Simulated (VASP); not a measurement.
# InSe (r.b) in VASP: single point with PBEsol+D4

Aim: the single point of InSe (r.b) with PBEsol+D4.

All numbers are computed with VASP 6.6.1; they aren't measurements. Logs are shortened: lines on timing, memory, paths and dates and some standing lists are left out, and cuts for length are marked.

**1. The cell of the first run**

The cell holds a slab with vacuum, 4 atoms: a = 3.954 Å, b = 3.954 Å, c = 26.340 Å, α = 90.00°, β = 90.00°, γ = 120.00°.

**2. Single point, PBEsol+D4**

INCAR reads:

```
PREC = Accurate ; ENCUT = 400
EDIFF = 1E-6 ; ISMEAR = 0
SIGMA = 0.04 ; LREAL = False
LASPH = True ; NELM = 120
ALGO = Normal ; ISIF = 2
LWAVE = False ; LCHARG = False
LDIPOL = True ; IDIPOL = 3
DIPOL = 0.5 0.5 0.609 ; GGA = PS
IVDW = 13 ; NBANDS = 27
GGA_COMPAT = False ; NELMDL = -8
```

KPOINTS reads:

```
Automatic mesh
0
Gamma
  12 12 1
```

POSCAR reads:

```
InSe
1.0
    3.9535531859      0.0000000000      0.0000000000
   -1.9767765929      3.4238774942      0.0000000000
    0.0000000000      0.0000000000     26.3400000000
Se In
2 2
Direct
    0.0000000000      0.0000000000      0.5069402701
    0.0000000000      0.0000000000      0.7110332098
    0.6666666667      0.3333333333      0.5567454049
    0.6666666667      0.3333333333      0.6616729435
```

Potentials or basis: VASP PAW PBE potentials, release 64 (Se, In_d).

Command:

```
$ cat potpaw_PBE.64/Se/POTCAR potpaw_PBE.64/In_d/POTCAR > POTCAR
$ mpirun -np 1 vasp_std > vasp.out
```

OUTCAR:

```text
PREC = Accurate
   ENCUT = 400
   EDIFF = 1E-6
   ISMEAR = 0
   LREAL = False
   LASPH = True
   NELM = 120
   ISIF = 2
   GGA = PS
   IVDW = 13
   NELMDL = -8

 ion  position               nearest neighbor table
   1  0.000  0.000  0.507-   3 2.63   3 2.63   3 2.63
   2  0.000  0.000  0.711-   4 2.63   4 2.63   4 2.63
   3  0.667  0.333  0.557-   1 2.63   1 2.63   1 2.63   4 2.76
   4  0.667  0.333  0.662-   2 2.63   2 2.63   2 2.63   3 2.76

  LATTYP: Found a hexagonal cell.
 ALAT       =     3.9535531859
 C/A-ratio  =     6.6623613649

  Lattice vectors:

 A1 = (   3.9535531859,   0.0000000000,   0.0000000000)
 A2 = (  -1.9767765929,   3.4238774942,   0.0000000000)
 A3 = (   0.0000000000,   0.0000000000,  26.3400000000)

Analysis of symmetry for initial positions (statically):
=====================================================================
 Subroutine PRICEL returns:
 Original cell was already a primitive cell.

 Routine SETGRP: Setting up the symmetry group for a
 hexagonal supercell.

 Subroutine GETGRP returns: Found  6 space group operations
 (whereof  6 operations were pure point group operations)
 out of a pool of 24 trial point group operations.

The static configuration has the point symmetry C_3v.

Analysis of symmetry for dynamics (positions and initial velocities):
=====================================================================
 Subroutine PRICEL returns:
 Original cell was already a primitive cell.

 Routine SETGRP: Setting up the symmetry group for a
 hexagonal supercell.

 Subroutine GETGRP returns: Found  6 space group operations
 (whereof  6 operations were pure point group operations)
 out of a pool of 24 trial point group operations.

The dynamic configuration has the point symmetry C_3v.

 Subroutine INISYM returns: Found  6 space group operations
 (whereof  6 operations are pure point group operations),
 and found     1 'primitive' translations

----------------------------------------------------------------------------------------

                                     Primitive cell

  volume of cell :     356.5509

  direct lattice vectors                    reciprocal lattice vectors
     3.953553186  0.000000000  0.000000000     0.252937030  0.146033262  0.000000000
    -1.976776593  3.423877494  0.000000000     0.000000000  0.292066524  0.000000000
     0.000000000  0.000000000 26.340000000     0.000000000  0.000000000  0.037965072

  length of vectors
     3.953553186  3.953553186 26.340000000     0.292066524  0.292066524  0.037965072

  position of ions in fractional coordinates (direct lattice)
     0.000000000  0.000000000  0.506940270
     0.000000000  0.000000000  0.711033210
     0.666666667  0.333333333  0.556745405
     0.666666667  0.333333333  0.661672944

  ion indices of the primitive-cell ions
   primitive index   ion index
                 1           1
                 2           2
                 3           3
                 4           4

----------------------------------------------------------------------------------------

 KPOINTS: Automatic mesh

Automatic generation of k-mesh.
 Grid dimensions read from file:
 generate k-points for:   12   12    1

 Generating k-lattice:

  Cartesian coordinates                     Fractional coordinates (reciprocal lattice)
     0.021078086  0.012169439  0.000000000     0.083333333  0.000000000  0.000000000
     0.000000000  0.024338877  0.000000000     0.000000000  0.083333333  0.000000000
     0.000000000  0.000000000  0.037965072     0.000000000  0.000000000  1.000000000

  Length of vectors
     0.024338877  0.024338877  0.037965072

  Shift w.r.t. Gamma in fractional coordinates (k-lattice)
     0.000000000  0.000000000  0.000000000

 Subroutine IBZKPT returns following result:
 ===========================================

 Found     19 irreducible k-points:

 Following reciprocal coordinates:
            Coordinates               Weight
  0.000000  0.000000  0.000000      1.000000
  0.083333  0.000000  0.000000      6.000000
  0.166667  0.000000  0.000000      6.000000
  0.250000  0.000000  0.000000      6.000000
  0.333333  0.000000  0.000000      6.000000
  0.416667  0.000000  0.000000      6.000000
[... 11 lines left out ...]
  0.333333  0.250000  0.000000     12.000000
  0.333333  0.333333  0.000000      2.000000
   k-points           NKPTS =     19   k-points in BZ     NKDIM =     19   number of bands    NBANDS=     27
   number of dos      NEDOS =    301   number of ions     NIONS =      4
   total plane-waves  NPLWV = 141120
   dimension x,y,z NGX =    28 NGY =   28 NGZ =  180
   dimension x,y,z NGXF=    56 NGYF=   56 NGZF=  360
   ions per type =               2   2
   NGX,Y,Z   is equivalent  to a cutoff of  11.77, 11.77, 11.36 a.u.
   NGXF,Y,Z  is equivalent  to a cutoff of  23.55, 23.55, 22.72 a.u.
 SYSTEM =  unknown system
   PREC   = accura    normal or accurate (medium, high low for compatibility)
   ISTART =      0    job   : 0-new  1-cont  2-samecut
   ICHARG =      2    charge: 1-file 2-atom 10-const
   ISPIN  =      1    spin polarized calculation?
   LNONCOLLINEAR =      F non collinear calculations
   LSORBIT =      F    spin-orbit coupling
   LASPH  =      T    aspherical Exc in radial PAW
   ENCUT  =  400.0 eV  29.40 Ry    5.42 a.u.   6.45  6.45 42.95*2*pi/ulx,y,z
   NELM   =    120;   NELMIN=  2; NELMDL= -8     # of ELM steps
   EDIFF  = 0.1E-05   stopping-criterion for ELM
   LREAL  =      F    real-space projection
   EDIFFG = 0.1E-04   stopping-criterion for IOM
   NSW    =      0    number of steps for IOM
   IBRION =     -1    ionic relax: 0-MD 1-quasi-New 2-CG
   NFREE  =      0    steps in history (QN), initial steepest desc. (CG)
   ISIF   =      2    stress and relaxation
   ISYM   =      2    0-nonsym 1-usesym 2-fastsym
   POTIM  = 0.5000    time-step for ionic-motion
   TEBEG  =    0.0;   TEEND  =   0.0 temperature during run
   PSTRESS=    0.0 pullay stress
   NELECT =      38.0000    total number of electrons
   NUPDOWN=      -1.0000    fix difference up-down
   EMIN   =  10.00;   EMAX   =-10.00  energy-range for DOS
   EFERMI =   0.00;   METHOD = LEGACY
   ISMEAR =     0;   SIGMA  =   0.04  broadening in eV -4-tet -1-fermi 0-gaus
   EFERMI_NEDOS =   21; number of points for ismear=-14 and -15
   IALGO  =     38    algorithm
   IMIX   =      4    mixing-type and parameters
     AMIX     =   0.40;   BMIX     =  1.00
     AMIX_MAG =   1.60;   BMIX_MAG =  1.00
  volume/ion in A,a.u.               =      89.14       601.53
  Fermi-wavevector in a.u.,A,eV,Ry     =   0.776180  1.466767  8.196893  0.602455
  Thomas-Fermi vector in A             =   1.878603
   LORBIT       =      0    0 simple, 1 ext, 2 COOP (PROOUT), +10 PAW based schemes
   GGA     = PS    functional components
   LHFCALC =     F    Hartree Fock is set to
   AEXX    =    0.0000 exact exchange contribution
   IVDW    =    13    specifies the selected vdW correction
   LEPSILON=     F    determine dielectric tensor
   LRPA    =     F    only Hartree local field effects (RPA)
 non-spin polarized calculation
 Gauss-broadening in eV      SIGMA  =   0.04
  energy-cutoff  :      400.00
  volume of cell :      356.55
 maximum number of plane-waves:      6527
 NGX is ok and might be reduce to    28
   NGX = 13   NGY = 13   NGZ = 85

 number of electron      38.0000014 magnetization

 dipolmoment           0.000000      0.000000     -0.001957 electrons x Angstroem

 Free energy of the ion-electron system (eV)
  ---------------------------------------------------
  ext. energy  EPLUGINS =         0.00000000
  ---------------------------------------------------
  free energy    TOTEN  =       -15.54976974 eV

  energy without entropy =      -15.54976974  energy(sigma->0) =      -15.54976974

 E-fermi :  -2.8575     XC(G=0):  -3.3114

 val. band max:       -3.0595755808   @ k =   0.1667   0.0000   0.0000
 cond. band min:      -1.2302119218   @ k =   0.0000   0.0000   0.0000
 fundamental gap:      1.8293636590
 Fermi energy:        -2.8575291854

 k-point     1 :       0.0000    0.0000    0.0000
  band No.  band energies     occupation
      1     -16.9683      2.00000
      2     -16.7674      2.00000
      3     -16.7674      2.00000
      4     -16.6782      2.00000
      5     -16.6782      2.00000
      6     -16.6602      2.00000
[... 19 lines left out ...]
     26       3.2122      0.00000
     27       3.3200      0.00000

 k-point     2 :       0.0833    0.0000    0.0000
  band No.  band energies     occupation
      1     -16.9682      2.00000
      2     -16.7995      2.00000
      3     -16.7660      2.00000
      4     -16.7118      2.00000
      5     -16.6733      2.00000
      6     -16.6663      2.00000
[... 19 lines left out ...]
     26       3.1772      0.00000
     27       3.3006      0.00000

 k-point     3 :       0.1667    0.0000    0.0000
  band No.  band energies     occupation
      1     -16.9746      2.00000
      2     -16.8648      2.00000
      3     -16.7931      2.00000
      4     -16.7635      2.00000
      5     -16.6734      2.00000
      6     -16.6596      2.00000
[... 19 lines left out ...]
     26       3.1019      0.00000
     27       3.5345      0.00000

 k-point     4 :       0.2500    0.0000    0.0000
  band No.  band energies     occupation
      1     -17.0115      2.00000
      2     -16.9038      2.00000
      3     -16.8785      2.00000
      4     -16.7624      2.00000
      5     -16.6820      2.00000
      6     -16.6398      2.00000
[... 19 lines left out ...]
     26       3.3590      0.00000
     27       3.9296      0.00000
[... 366 lines left out ...]
      4     -16.7827      2.00000
      5     -16.6758      2.00000
      6     -16.6208      2.00000
[... 19 lines left out ...]
     26       4.5952      0.00000
     27       4.7221      0.00000

 k-point    18 :       0.3333    0.2500    0.0000
  band No.  band energies     occupation
      1     -17.1192      2.00000
      2     -17.0108      2.00000
      3     -16.9020      2.00000
      4     -16.7885      2.00000
      5     -16.6712      2.00000
      6     -16.6206      2.00000
[... 19 lines left out ...]
     26       4.8994      0.00000
     27       4.9249      0.00000

 k-point    19 :       0.3333    0.3333    0.0000
  band No.  band energies     occupation
      1     -17.1220      2.00000
      2     -17.0152      2.00000
      3     -16.9011      2.00000
      4     -16.7926      2.00000
      5     -16.6641      2.00000
      6     -16.6261      2.00000
[... 19 lines left out ...]
     26       4.8443      0.00000
     27       5.1372      0.00000

------------------------ aborting loop because EDIFF is reached ----------------------------------------

 vacuum level on the upper side and lower side of the slab       (xc-potential included)        -0.149        -0.123

  DFT-D4 for vdW energy calculation

  Edisp (eV):   -0.54637

  FORCE on cell =-STRESS in cart. coord.  units (eV):
  Direction    XX          YY          ZZ          XY          YZ          ZX
  --------------------------------------------------------------------------------------
  -------------------------------------------------------------------------------------
  Total       0.14790     0.14790    -0.16141     0.00000     0.00000    -0.00000
  in kB       0.66461     0.66461    -0.72531     0.00000     0.00000    -0.00000
  external pressure =        0.20 kB  Pullay stress =        0.00 kB

 VOLUME and BASIS-vectors are now :
 -----------------------------------------------------------------------------
  energy-cutoff  :      400.00
  volume of cell :      356.55
      direct lattice vectors                 reciprocal lattice vectors
     3.953553186  0.000000000  0.000000000     0.252937030  0.146033262  0.000000000
    -1.976776593  3.423877494  0.000000000     0.000000000  0.292066524  0.000000000
     0.000000000  0.000000000 26.340000000     0.000000000  0.000000000  0.037965072

 POSITION                                       TOTAL-FORCE (eV/Angst)
 -----------------------------------------------------------------------------------
      0.00000      0.00000     13.35281        -0.000000      0.000000      0.057980
      0.00000      0.00000     18.72861         0.000000     -0.000000      0.025244
      1.97678      1.14129     14.66467         0.000000      0.000000     -0.033324
      1.97678      1.14129     17.42847         0.000000     -0.000000     -0.049900
 -----------------------------------------------------------------------------------
    total drift:                               -0.000000     -0.000000      0.001942

  FREE ENERGIE OF THE ION-ELECTRON SYSTEM (eV)
  ---------------------------------------------------
  free  energy   TOTEN  =       -16.0961445126 eV

  energy  without entropy=      -16.0961445126  energy(sigma->0) =      -16.09614451

 vacuum level on the upper side and lower side of the slab         2.858         2.884
```

Wall time 6.1 min (1 thread of AMD EPYC 7R43 (Zen 3), shared host); peak memory 0.36 GiB.

What came out:

| Quantity | Value |
| --- | --- |
| Free energy | -16.0961 eV |
| Largest force | 0.058 eV/Å |
| Band gap on the k mesh | 1.83 eV, indirect (least direct gap 1.91 eV) |
| Dispersion energy per atom | -0.137 eV |

Forces in eV/Å, atoms in the order of the input:
```
Se   0.000  0.000  0.058
Se   0.000  0.000  0.025
In   0.000  0.000 -0.033
In   0.000  0.000 -0.050
```

Caveat: the PAW data sets were made with another functional, which shifts forces and pressure a little; spin-orbit coupling is left out, which moves the levels of the heavy elements.
